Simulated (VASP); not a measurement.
# MnO2 (P-3m1) in VASP: notebook

The runs below take MnO2 through single point, with LDA.

Everything below comes from runs of VASP 6.6.1. Logs are shortened: lines on timing, memory, paths and dates and some standing lists are left out, and cuts for length are marked.

### 1 The cell of the first run

It takes space group P-3m1 (No. 164, trigonal). The conventional cell has a = 2.798 Å, b = 2.798 Å, c = 4.507 Å, α = 90.00°, β = 90.00°, γ = 120.00°. Within 2.5 Å of Mn (site symmetry -3m) lie 6 O at 1.86 Å. O (site symmetry 3m) has 3 Mn at 1.86 Å and 3 O at 2.46 Å within 2.5 Å.

### 2 Single point, LDA (10.19 Å³/atom)

The input, INCAR:

```
SYSTEM = MnO2
ALGO     = Normal         ! electronic algorithm
EDIFF    = 1E-7           ! SCF threshold, eV
ENCUT    = 520            ! plane-wave cutoff, eV
ISIF     = 2              ! what is computed and relaxed
ISMEAR   = -1             ! smearing method
LASPH    = .TRUE.         ! aspherical terms in the spheres
LCHARG   = .FALSE.        ! write CHGCAR
LREAL    = .FALSE.        ! projectors in reciprocal space
LWAVE    = .FALSE.        ! write WAVECAR
NBANDS   = 20             ! bands
NELM     = 60             ! most SCF steps
PREC     = Accurate       ! precision mode
SIGMA    = 0.03           ! smearing width, eV
```

The input, KPOINTS:

```
k-points
0
G
  11 11 6
  0 0 0
```

The input, POSCAR:

```
MnO2
1.0
    2.7982643040      0.0000000000      0.0000000000
   -1.3991321520      2.4233679738      0.0000000000
    0.0000000000      0.0000000000      4.5074421091
Mn O
1 2
Direct
    0.0000000000      0.0000000000      0.5000000000
    0.6666666667      0.3333333333      0.2937074300
    0.3333333333      0.6666666667      0.7062925700
```

Potentials or basis: VASP PAW LDA potentials, release 64 (Mn_pv, O).

Run with:

```bash
> cat potpaw_LDA.64/Mn_pv/POTCAR potpaw_LDA.64/O/POTCAR > POTCAR
> mpirun -np 1 vasp_std > vasp.out
```

OUTCAR:

```text
SYSTEM = MnO2
   EDIFF = 1E-7
   ENCUT = 520
   ISIF = 2
   ISMEAR = -1
   LASPH = .TRUE.
   LREAL = .FALSE.
   NELM = 60
   PREC = Accurate

 ion  position               nearest neighbor table
   1  0.000  0.000  0.500-   2 1.86   3 1.86   2 1.86   3 1.86   2 1.86   3 1.86
   2  0.667  0.333  0.294-   1 1.86   1 1.86   1 1.86
   3  0.333  0.667  0.706-   1 1.86   1 1.86   1 1.86

  LATTYP: Found a hexagonal cell.
 ALAT       =     2.7982643040
 C/A-ratio  =     1.6107992739

  Lattice vectors:

 A1 = (   2.7982643040,   0.0000000000,   0.0000000000)
 A2 = (  -1.3991321520,   2.4233679738,   0.0000000000)
 A3 = (   0.0000000000,   0.0000000000,   4.5074421091)

Analysis of symmetry for initial positions (statically):
=====================================================================
 Subroutine PRICEL returns:
 Original cell was already a primitive cell.

 Routine SETGRP: Setting up the symmetry group for a
 hexagonal supercell.

 Subroutine GETGRP returns: Found 12 space group operations
 (whereof 12 operations were pure point group operations)
 out of a pool of 24 trial point group operations.

The static configuration has the point symmetry D_3d.

Analysis of symmetry for dynamics (positions and initial velocities):
=====================================================================
 Subroutine PRICEL returns:
 Original cell was already a primitive cell.

 Routine SETGRP: Setting up the symmetry group for a
 hexagonal supercell.

 Subroutine GETGRP returns: Found 12 space group operations
 (whereof 12 operations were pure point group operations)
 out of a pool of 24 trial point group operations.

The dynamic configuration has the point symmetry D_3d.

 Subroutine INISYM returns: Found 12 space group operations
 (whereof 12 operations are pure point group operations),
 and found     1 'primitive' translations

----------------------------------------------------------------------------------------

                                     Primitive cell

  volume of cell :      30.5660

  direct lattice vectors                    reciprocal lattice vectors
     2.798264304  0.000000000  0.000000000     0.357364384  0.206324423  0.000000000
    -1.399132152  2.423367974  0.000000000     0.000000000  0.412648847  0.000000000
     0.000000000  0.000000000  4.507442109     0.000000000  0.000000000  0.221855317

  length of vectors
     2.798264304  2.798264304  4.507442109     0.412648847  0.412648847  0.221855317

  position of ions in fractional coordinates (direct lattice)
     0.000000000  0.000000000  0.500000000
     0.666666667  0.333333333  0.293707430
     0.333333333  0.666666667  0.706292570

  ion indices of the primitive-cell ions
   primitive index   ion index
                 1           1
                 2           2
                 3           3

----------------------------------------------------------------------------------------

 KPOINTS: k-points

Automatic generation of k-mesh.
 Grid dimensions read from file:
 generate k-points for:   11   11    6

 Generating k-lattice:

  Cartesian coordinates                     Fractional coordinates (reciprocal lattice)
     0.032487671  0.018756766  0.000000000     0.090909091  0.000000000  0.000000000
     0.000000000  0.037513532  0.000000000     0.000000000  0.090909091  0.000000000
     0.000000000  0.000000000  0.036975886     0.000000000  0.000000000  0.166666667

  Length of vectors
     0.037513532  0.037513532  0.036975886

  Shift w.r.t. Gamma in fractional coordinates (k-lattice)
     0.000000000  0.000000000  0.000000000

 Subroutine IBZKPT returns following result:
 ===========================================

 Found     84 irreducible k-points:

 Following reciprocal coordinates:
            Coordinates               Weight
  0.000000  0.000000  0.000000      1.000000
  0.090909  0.000000  0.000000      6.000000
  0.181818  0.000000  0.000000      6.000000
  0.272727  0.000000  0.000000      6.000000
  0.363636  0.000000  0.000000      6.000000
  0.454545  0.000000  0.000000      6.000000
[... 16 lines left out ...]
  0.000000  0.272727  0.166667      6.000000
  0.363636  0.000000  0.166667      6.000000
 [... further k-points ...]
   k-points           NKPTS =     84   k-points in BZ     NKDIM =     84   number of bands    NBANDS=     20
   number of dos      NEDOS =    301   number of ions     NIONS =      3
   total plane-waves  NPLWV =  20736
   dimension x,y,z NGX =    24 NGY =   24 NGZ =   36
   dimension x,y,z NGXF=    48 NGYF=   48 NGZF=   72
   ions per type =               1   2
   NGX,Y,Z   is equivalent  to a cutoff of  14.26, 14.26, 13.28 a.u.
   NGXF,Y,Z  is equivalent  to a cutoff of  28.52, 28.52, 26.56 a.u.
 SYSTEM =  MnO2
   PREC   = accura    normal or accurate (medium, high low for compatibility)
   ISTART =      0    job   : 0-new  1-cont  2-samecut
   ICHARG =      2    charge: 1-file 2-atom 10-const
   ISPIN  =      1    spin polarized calculation?
   LNONCOLLINEAR =      F non collinear calculations
   LSORBIT =      F    spin-orbit coupling
   LASPH  =      T    aspherical Exc in radial PAW
   ENCUT  =  520.0 eV  38.22 Ry    6.18 a.u.   5.20  5.20  8.38*2*pi/ulx,y,z
   NELM   =     60;   NELMIN=  2; NELMDL= -5     # of ELM steps
   EDIFF  = 0.1E-06   stopping-criterion for ELM
   LREAL  =      F    real-space projection
   EDIFFG = 0.1E-05   stopping-criterion for IOM
   NSW    =      0    number of steps for IOM
   IBRION =     -1    ionic relax: 0-MD 1-quasi-New 2-CG
   NFREE  =      0    steps in history (QN), initial steepest desc. (CG)
   ISIF   =      2    stress and relaxation
   ISYM   =      2    0-nonsym 1-usesym 2-fastsym
   POTIM  = 0.5000    time-step for ionic-motion
   TEBEG  =    0.0;   TEEND  =   0.0 temperature during run
   PSTRESS=    0.0 pullay stress
   NELECT =      25.0000    total number of electrons
   NUPDOWN=      -1.0000    fix difference up-down
   EMIN   =  10.00;   EMAX   =-10.00  energy-range for DOS
   EFERMI =   0.00;   METHOD = LEGACY
   ISMEAR =    -1;   SIGMA  =   0.03  broadening in eV -4-tet -1-fermi 0-gaus
   EFERMI_NEDOS =   21; number of points for ismear=-14 and -15
   IALGO  =     38    algorithm
   IMIX   =      4    mixing-type and parameters
     AMIX     =   0.40;   BMIX     =  1.00
     AMIX_MAG =   1.60;   BMIX_MAG =  1.00
  volume/ion in A,a.u.               =      10.19        68.76
  Fermi-wavevector in a.u.,A,eV,Ry     =   1.531001  2.893172 31.891559  2.343963
  Thomas-Fermi vector in A             =   2.638406
   LORBIT       =      0    0 simple, 1 ext, 2 COOP (PROOUT), +10 PAW based schemes
   GGA     = CA    functional components
   LHFCALC =     F    Hartree Fock is set to
   AEXX    =    0.0000 exact exchange contribution
   IVDW    =     0    specifies the selected vdW correction
   LEPSILON=     F    determine dielectric tensor
   LRPA    =     F    only Hartree local field effects (RPA)
 non-spin polarized calculation
  energy-cutoff  :      520.00
  volume of cell :       30.57
 maximum number of plane-waves:       835
 NGX is ok and might be reduce to    24
   NGX = 11   NGY = 11   NGZ = 17

 number of electron      25.0000014 magnetization

 Free energy of the ion-electron system (eV)
  ---------------------------------------------------
  ext. energy  EPLUGINS =         0.00000000
  ---------------------------------------------------
  free energy    TOTEN  =       -25.47383831 eV

  energy without entropy =      -25.45993207  energy(sigma->0) =      -25.46688519

 E-fermi :   3.9072     XC(G=0): -11.7902

 val. band max:        3.8980931956   @ k =   0.2727   0.1818   0.1667
 cond. band min:       3.9083991537   @ k =   0.3636   0.1818   0.0000
 fundamental gap:      0.0103059582
 Fermi energy:         3.9072392551

 k-point     1 :       0.0000    0.0000    0.0000
  band No.  band energies     occupation
      1     -44.5685      2.00000
      2     -44.5685      2.00000
      3     -44.3827      2.00000
      4     -16.2913      2.00000
      5     -13.6684      2.00000
      6      -2.8030      2.00000
[... 12 lines left out ...]
     19      18.8952      0.00000
     20      24.0429      0.00000

 k-point     2 :       0.0909    0.0000    0.0000
  band No.  band energies     occupation
      1     -44.5877      2.00000
      2     -44.5727      2.00000
      3     -44.3794      2.00000
      4     -16.1693      2.00000
      5     -13.7075      2.00000
      6      -2.6615      2.00000
[... 12 lines left out ...]
     19      18.9398      0.00000
     20      22.9923      0.00000

 k-point     3 :       0.1818    0.0000    0.0000
  band No.  band energies     occupation
      1     -44.6389      2.00000
      2     -44.5840      2.00000
      3     -44.3704      2.00000
      4     -15.8298      2.00000
      5     -13.8145      2.00000
      6      -2.4225      2.00000
[... 12 lines left out ...]
     19      19.0189      0.00000
     20      21.2708      0.00000

 k-point     4 :       0.2727    0.0000    0.0000
  band No.  band energies     occupation
      1     -44.7056      2.00000
      2     -44.5987      2.00000
      3     -44.3585      2.00000
      4     -15.3522      2.00000
      5     -13.9577      2.00000
      6      -2.4849      2.00000
[... 12 lines left out ...]
     19      18.7290      0.00000
     20      20.1346      0.00000

 k-point     5 :       0.3636    0.0000    0.0000
  band No.  band energies     occupation
      1     -44.7662      2.00000
      2     -44.6122      2.00000
      3     -44.3476      2.00000
      4     -14.8676      2.00000
      5     -14.0954      2.00000
      6      -2.8665      2.00000
[... 12 lines left out ...]
     19      18.0205      0.00000
     20      19.9665      0.00000

 k-point     6 :       0.4545    0.0000    0.0000
  band No.  band energies     occupation
      1     -44.8020      2.00000
      2     -44.6202      2.00000
      3     -44.3411      2.00000
      4     -14.5413      2.00000
      5     -14.1926      2.00000
      6      -3.3278      2.00000
[... 12 lines left out ...]
     19      18.4655      0.00000
     20      19.8899      0.00000

 k-point     7 :       0.0909    0.0909    0.0000
  band No.  band energies     occupation
      1     -44.6217      2.00000
      2     -44.5816      2.00000
      3     -44.3732      2.00000
      4     -15.9384      2.00000
      5     -13.7807      2.00000
      6      -2.3915      2.00000
[... 12 lines left out ...]
     19      19.0118      0.00000
     20      21.7803      0.00000
[... 277 lines left out ...]
 k-point    20 :       0.1818    0.0000    0.1667
  band No.  band energies     occupation
      1     -44.6389      2.00000
      2     -44.5840      2.00000
      3     -44.3704      2.00000
      4     -15.7961      2.00000
      5     -13.8662      2.00000
      6      -2.5044      2.00000
[... 12 lines left out ...]
     19      18.9052      0.00000
     20      21.3482      0.00000

 k-point    21 :       0.0000    0.1818    0.1667
  band No.  band energies     occupation
      1     -44.6389      2.00000
      2     -44.5839      2.00000
      3     -44.3704      2.00000
      4     -15.8011      2.00000
      5     -13.8569      2.00000
      6      -2.6070      2.00000
[... 12 lines left out ...]
     19      18.7207      0.00000
     20      21.4235      0.00000

 k-point    22 :       0.2727    0.0000    0.1667
  band No.  band energies     occupation
      1     -44.7056      2.00000
      2     -44.5987      2.00000
      3     -44.3586      2.00000
      4     -15.3163      2.00000
      5     -14.0049      2.00000
      6      -2.5489      2.00000
[... 12 lines left out ...]
     19      19.3543      0.00000
     20      19.8956      0.00000

 k-point    23 :       0.0000    0.2727    0.1667
  band No.  band energies     occupation
      1     -44.7056      2.00000
      2     -44.5987      2.00000
      3     -44.3586      2.00000
      4     -15.3345      2.00000
      5     -13.9770      2.00000
      6      -2.6719      2.00000
[... 12 lines left out ...]
     19      18.5555      0.00000
     20      20.3435      0.00000

 k-point    24 :       0.3636    0.0000    0.1667
  band No.  band energies     occupation
      1     -44.7662      2.00000
      2     -44.6122      2.00000
      3     -44.3477      2.00000
      4     -14.8285      2.00000
      5     -14.1398      2.00000
      6      -2.9159      2.00000
[... 12 lines left out ...]
     19      18.5356      0.00000
     20      20.1687      0.00000

 [... further k-points ...]

------------------------ aborting loop because EDIFF is reached ----------------------------------------

  FORCE on cell =-STRESS in cart. coord.  units (eV):
  Direction    XX          YY          ZZ          XY          YZ          ZX
  --------------------------------------------------------------------------------------
  -------------------------------------------------------------------------------------
  Total       -1.3630584     -1.3630584     -0.1286979      0.0000000      0.0000000      0.0000000
  in kB      -71.4474577    -71.4474577     -6.7459582      0.0000000      0.0000000      0.0000000
  external PRESSURE =     -49.8802912 kB  Pullay stress =       0.0000000 kB

 VOLUME and BASIS-vectors are now :
 -----------------------------------------------------------------------------
  energy-cutoff  :      520.00
  volume of cell :       30.57
      direct lattice vectors                 reciprocal lattice vectors
     2.798264304  0.000000000  0.000000000     0.357364384  0.206324423  0.000000000
    -1.399132152  2.423367974  0.000000000     0.000000000  0.412648847  0.000000000
     0.000000000  0.000000000  4.507442109     0.000000000  0.000000000  0.221855317

 POSITION                                       TOTAL-FORCE (eV/Angst)
 -----------------------------------------------------------------------------------
      0.00000      0.00000      2.25372         0.000000      0.000000      0.000000
      1.39913      0.80779      1.32387        -0.000000      0.000000     -0.101880
     -0.00000      1.61558      3.18357         0.000000     -0.000000      0.101880
 -----------------------------------------------------------------------------------
    total drift:                               -0.000000      0.000000      0.000000

  FREE ENERGIE OF THE ION-ELECTRON SYSTEM (eV)
  ---------------------------------------------------
  free  energy   TOTEN  =       -25.4738383104 eV

  energy  without entropy=      -25.4599320708  energy(sigma->0) =      -25.46688519
```

It took 48 s on 1 thread of AMD EPYC 7R13 (Zen 3), shared host; peak memory 0.14 GiB.

What came out:

```
Free energy            : -25.4738 eV
Pressure               : -5.0 GPa
Largest force          : 0.102 eV/Å
Band gap on the k mesh : zero (an odd number of electrons rules out a gap without spin polarisation)
```

Forces on the atoms (eV/Å):
```
Mn   0.000  0.000  0.000
O    0.000  0.000 -0.102
O    0.000  0.000  0.102
```

Stress tensor (GPa, compression positive):
```
-7.14  0.00  0.00
 0.00 -7.14  0.00
 0.00  0.00 -0.67
```

Levels at points of the mesh, in eV from the Fermi level:
```
           k point  band 9  band 10  band 11  band 12  band 13  band 14  band 15  band 16  band 17  band 18
(0.00, 0.00, 0.00)   -1.93    -1.93    -1.75    -0.95    -0.95     0.93     3.54     3.54     7.21    10.48
(0.00, 0.00, 0.50)   -3.24    -1.98    -1.98    -0.96    -0.96     1.17     3.60     3.60     9.10    10.01
```

Caveat: the cell stands under tension; an odd number of electrons without spin polarisation forces a metal; a magnetic or distorted state may lie lower; the run has no spin polarisation; semilocal functionals often make such compounds metallic where correlation or magnetic order opens a gap, which also shifts bond lengths. Spin polarisation is off, so any magnetic state and its effect on volume and gap are missing.

(Continued in part 2 of 2.)
